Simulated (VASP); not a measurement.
# PbS (I4/mmm) in VASP: single point with r2SCAN

Aim: the single point of PbS with r2SCAN.

Everything below comes from runs of VASP 6.6.1. Logs are shortened: lines on timing, memory, paths and dates and some standing lists are left out, and cuts for length are marked.

### Step 1. The cell of the first run

Symmetry: I4/mmm, No. 139, tetragonal system. The conventional cell has a = 4.144 Å, b = 4.144 Å, c = 6.051 Å, α = 90.00°, β = 90.00°, γ = 90.00°. Pb (site symmetry 4/mmm) has 6 S at 2.93 to 3.03 Å within 3.9 Å. Within 3.9 Å of S (site symmetry 4/mmm) lie 6 Pb at 2.93 to 3.03 Å.

### Step 2. Single point, r2SCAN

POSCAR

```
PbS
1.0
    4.1439352940      0.0000000000      0.0000000000
    0.0000000000      4.1439352940      0.0000000000
    0.0000000000      0.0000000000      6.0508489400
Pb S
2 2
Direct
    0.0000000000      0.0000000000      0.0000000000
    0.5000000000      0.5000000000      0.5000000000
    0.5000000000      0.5000000000      0.0000000000
    0.0000000000      0.0000000000      0.5000000000
```

INCAR.step1

```
SYSTEM = PbS
ALGO = Normal
EDIFF = 1E-5
ENCUT = 550
GGA = PE
GGA_COMPAT = .False.
ISMEAR = 0
LASPH = .True.
LCHARG = .False.
LREAL = .False.
LWAVE = .True.
NBANDS = 28
NELM = 120
PREC = Accurate
SIGMA = 0.02
```

INCAR.step2

```
SYSTEM = PbS
ALGO = Normal
EDIFF = 1E-6
ENCUT = 550
GGA_COMPAT = .False.
ISIF = 2
ISMEAR = 0
ISTART = 1
LASPH = .True.
LCHARG = .False.
LMIXTAU = .True.
LREAL = .False.
LWAVE = .False.
METAGGA = R2SCAN
NBANDS = 28
NELM = 120
PREC = Accurate
SIGMA = 0.02
```

KPOINTS

```
k-points
0
Gamma
  8 8 6
  0 0 0
```

Potentials or basis: VASP PAW PBE potentials, release 64 (Pb_d, S).

Launch:

```bash
cat potpaw_PBE.64/Pb_d/POTCAR potpaw_PBE.64/S/POTCAR > POTCAR
cp INCAR.step1 INCAR
mpirun -np 1 vasp_std > vasp.out
cp INCAR.step2 INCAR
mpirun -np 1 vasp_std > vasp.out
```

OUTCAR:

```text
SYSTEM = PbS
   EDIFF = 1E-6
   ENCUT = 550
   ISIF = 2
   ISMEAR = 0
   ISTART = 1
   LASPH = .True.
   LREAL = .False.
   METAGGA = R2SCAN
   NELM = 120
   PREC = Accurate

 ion  position               nearest neighbor table
   1  0.000  0.000  0.000-   3 2.93   3 2.93   3 2.93   3 2.93   4 3.03   4 3.03
   2  0.500  0.500  0.500-   4 2.93   4 2.93   4 2.93   4 2.93   3 3.03   3 3.03
   3  0.500  0.500  0.000-   1 2.93   1 2.93   1 2.93   1 2.93   2 3.03   2 3.03
   4  0.000  0.000  0.500-   2 2.93   2 2.93   2 2.93   2 2.93   1 3.03   1 3.03

  LATTYP: Found a simple tetragonal cell.
 ALAT       =     4.1439352940
 C/A-ratio  =     1.4601697446

  Lattice vectors:

 A1 = (   4.1439352940,   0.0000000000,   0.0000000000)
 A2 = (   0.0000000000,   4.1439352940,   0.0000000000)
 A3 = (   0.0000000000,   0.0000000000,   6.0508489400)

Analysis of symmetry for initial positions (statically):
=====================================================================
 Subroutine PRICEL returns following result:

  LATTYP: Found a body centered tetragonal cell.
 ALAT       =     4.1439352940
 C/A-ratio  =     1.4601697446

  Lattice vectors:

 A1 = (   2.0719676470,  -2.0719676470,  -3.0254244700)
 A2 = (  -2.0719676470,   2.0719676470,  -3.0254244700)
 A3 = (   2.0719676470,   2.0719676470,   3.0254244700)

   2 primitive cells build up your supercell.

 Routine SETGRP: Setting up the symmetry group for a
 simple tetragonal supercell.

 Subroutine GETGRP returns: Found 16 space group operations
 (whereof 16 operations were pure point group operations)
 out of a pool of 16 trial point group operations.

The static configuration has the point symmetry D_4h.

Analysis of symmetry for dynamics (positions and initial velocities):
=====================================================================
 Subroutine PRICEL returns following result:

  LATTYP: Found a body centered tetragonal cell.
 ALAT       =     4.1439352940
 C/A-ratio  =     1.4601697446

  Lattice vectors:

 A1 = (   2.0719676470,  -2.0719676470,  -3.0254244700)
 A2 = (  -2.0719676470,   2.0719676470,  -3.0254244700)
 A3 = (   2.0719676470,   2.0719676470,   3.0254244700)

[... 103 lines left out ...]
   ISPIN  =      1    spin polarized calculation?
   LNONCOLLINEAR =      F non collinear calculations
   LSORBIT =      F    spin-orbit coupling
   LASPH  =      T    aspherical Exc in radial PAW
   ENCUT  =  550.0 eV  40.42 Ry    6.36 a.u.   7.92  7.92 11.57*2*pi/ulx,y,z
   NELM   =    120;   NELMIN=  2; NELMDL=  0     # of ELM steps
   EDIFF  = 0.1E-05   stopping-criterion for ELM
   LREAL  =      F    real-space projection
   EDIFFG = 0.1E-04   stopping-criterion for IOM
   NSW    =      0    number of steps for IOM
   IBRION =     -1    ionic relax: 0-MD 1-quasi-New 2-CG
   NFREE  =      0    steps in history (QN), initial steepest desc. (CG)
   ISIF   =      2    stress and relaxation
   ISYM   =      2    0-nonsym 1-usesym 2-fastsym
   POTIM  = 0.5000    time-step for ionic-motion
   TEBEG  =    0.0;   TEEND  =   0.0 temperature during run
   PSTRESS=    0.0 pullay stress
   NELECT =      40.0000    total number of electrons
   NUPDOWN=      -1.0000    fix difference up-down
   EMIN   =  10.00;   EMAX   =-10.00  energy-range for DOS
   EFERMI =   0.00;   METHOD = LEGACY
   ISMEAR =     0;   SIGMA  =   0.02  broadening in eV -4-tet -1-fermi 0-gaus
   EFERMI_NEDOS =   21; number of points for ismear=-14 and -15
   IALGO  =     38    algorithm
   IMIX   =      4    mixing-type and parameters
     AMIX     =   0.40;   BMIX     =  1.00
     AMIX_MAG =   1.60;   BMIX_MAG =  1.00
  volume/ion in A,a.u.               =      25.98       175.30
  Fermi-wavevector in a.u.,A,eV,Ry     =   1.190915  2.250503 19.296849  1.418278
  Thomas-Fermi vector in A             =   2.326989
   LORBIT       =      0    0 simple, 1 ext, 2 COOP (PROOUT), +10 PAW based schemes
   METAGGA = R2SCAN    functional components
   LHFCALC =     F    Hartree Fock is set to
   AEXX    =    0.0000 exact exchange contribution
   IVDW    =     0    specifies the selected vdW correction
   LEPSILON=     F    determine dielectric tensor
   LRPA    =     F    only Hartree local field effects (RPA)
 non-spin polarized calculation
 Gauss-broadening in eV      SIGMA  =   0.02
  energy-cutoff  :      550.00
  volume of cell :      103.91
 maximum number of plane-waves:      3080
 NGX is ok and might be reduce to    32

 number of electron      39.9999995 magnetization

 Free energy of the ion-electron system (eV)
  ---------------------------------------------------
  ext. energy  EPLUGINS =         0.00000000
  ---------------------------------------------------
  free energy    TOTEN  =      -131.18081778 eV

  energy without entropy =     -131.18081778  energy(sigma->0) =     -131.18081778

 E-fermi :   5.8797     XC(G=0): -10.2745

 val. band max:        5.7939928550   @ k =   0.5000   0.0000   0.5000
 cond. band min:       6.3686631282   @ k =   0.5000   0.0000   0.5000
 fundamental gap:      0.5746702732
 Fermi energy:         5.8796654644

 k-point     1 :       0.0000    0.0000    0.0000
  band No.  band energies     occupation
      1     -11.8625      2.00000
      2     -11.7165      2.00000
      3     -11.7019      2.00000
      4     -11.7019      2.00000
      5     -11.6980      2.00000
      6     -11.6932      2.00000
[... 733 lines left out ...]
     27      13.1732      0.00000
     28      13.1732      0.00000

 [... further k-points ...]

------------------------ aborting loop because EDIFF is reached ----------------------------------------

  FORCE on cell =-STRESS in cart. coord.  units (eV):
  Direction    XX          YY          ZZ          XY          YZ          ZX
  --------------------------------------------------------------------------------------
  -------------------------------------------------------------------------------------
  Total        2.0260858      2.0260858     -0.6552533      0.0000000     -0.0000000      0.0000000
  in kB       31.2410900     31.2410900    -10.1036322      0.0000000     -0.0000000      0.0000000
  external PRESSURE =      17.4595159 kB  Pullay stress =       0.0000000 kB

 VOLUME and BASIS-vectors are now :
 -----------------------------------------------------------------------------
  energy-cutoff  :      550.00
  volume of cell :      103.91
      direct lattice vectors                 reciprocal lattice vectors
     4.143935294  0.000000000  0.000000000     0.241316509  0.000000000  0.000000000
     0.000000000  4.143935294  0.000000000     0.000000000  0.241316509  0.000000000
     0.000000000  0.000000000  6.050848940     0.000000000  0.000000000  0.165266066

 POSITION                                       TOTAL-FORCE (eV/Angst)
 -----------------------------------------------------------------------------------
      0.00000      0.00000      0.00000        -0.000000      0.000000      0.000000
      2.07197      2.07197      3.02542         0.000000     -0.000000      0.000000
      2.07197      2.07197      0.00000        -0.000000      0.000000      0.000000
      0.00000      0.00000      3.02542        -0.000000      0.000000      0.000000
 -----------------------------------------------------------------------------------
    total drift:                                0.000000      0.000000     -0.000000

  FREE ENERGIE OF THE ION-ELECTRON SYSTEM (eV)
  ---------------------------------------------------
  free  energy   TOTEN  =      -131.1808177766 eV

  energy  without entropy=     -131.1808177766  energy(sigma->0) =     -131.18081778
```

OUTCAR.step1:

```text
SYSTEM = PbS
   EDIFF = 1E-5
   ENCUT = 550
   GGA = PE
   ISMEAR = 0
   LASPH = .True.
   LREAL = .False.
   NELM = 120
[... 990 lines left out ...]
      2.07197      2.07197      3.02542         0.000000     -0.000000      0.000000
      2.07197      2.07197      0.00000        -0.000000      0.000000     -0.000000
      0.00000      0.00000      3.02542        -0.000000      0.000000     -0.000000
 -----------------------------------------------------------------------------------
    total drift:                                0.000000      0.000000     -0.000000

  FREE ENERGIE OF THE ION-ELECTRON SYSTEM (eV)
  ---------------------------------------------------
  free  energy   TOTEN  =       -17.4764043680 eV

  energy  without entropy=      -17.4764043680  energy(sigma->0) =      -17.47640437
```

Run time: 12 min. Hardware: 1 thread of Oxide Virtual Turin-like, shared host; peak memory 0.29 GiB.

What came out:

| Property | Result |
| --- | --- |
| Free energy | -131.1808 eV |
| Pressure | 1.7 GPa |
| Band gap on the k mesh | 0.57 eV |

Stress tensor (GPa, compression positive):
```
 3.12  0.00  0.00
 0.00  3.12  0.00
 0.00  0.00 -1.01
```

Levels at points of the mesh, in eV from the valence-band top:
| k point | band 17 | band 18 | band 19 | band 20 | band 21 | band 22 | band 23 | band 24 |
| --- | --- | --- | --- | --- | --- | --- | --- | --- |
| (0.00, 0.00, 0.00) | -3.64 | -2.48 | -2.48 | -2.22 | 4.19 | 5.05 | 5.73 | 5.79 |
| (0.50, 0.00, 0.00) | -2.04 | -2.04 | -0.68 | -0.68 | 1.66 | 1.66 | 2.64 | 2.64 |
| (0.50, 0.50, 0.00) | -3.87 | -3.87 | -3.53 | -3.53 | 4.05 | 4.05 | 5.65 | 5.65 |
| (0.00, 0.00, 0.50) | -3.09 | -3.09 | -2.09 | -2.09 | 2.61 | 2.61 | 5.06 | 5.06 |
| (0.50, 0.00, 0.50) | -1.95 | -1.95 | 0.00 | 0.00 | 0.57 | 0.57 | 2.06 | 2.06 |
| (0.50, 0.50, 0.50) | -4.77 | -4.77 | -1.33 | -1.33 | 2.31 | 2.31 | 5.10 | 5.10 |

Caveat: the PAW data sets were made with another functional, which shifts forces and pressure a little; spin-orbit coupling is left out, which moves the levels of the heavy elements.
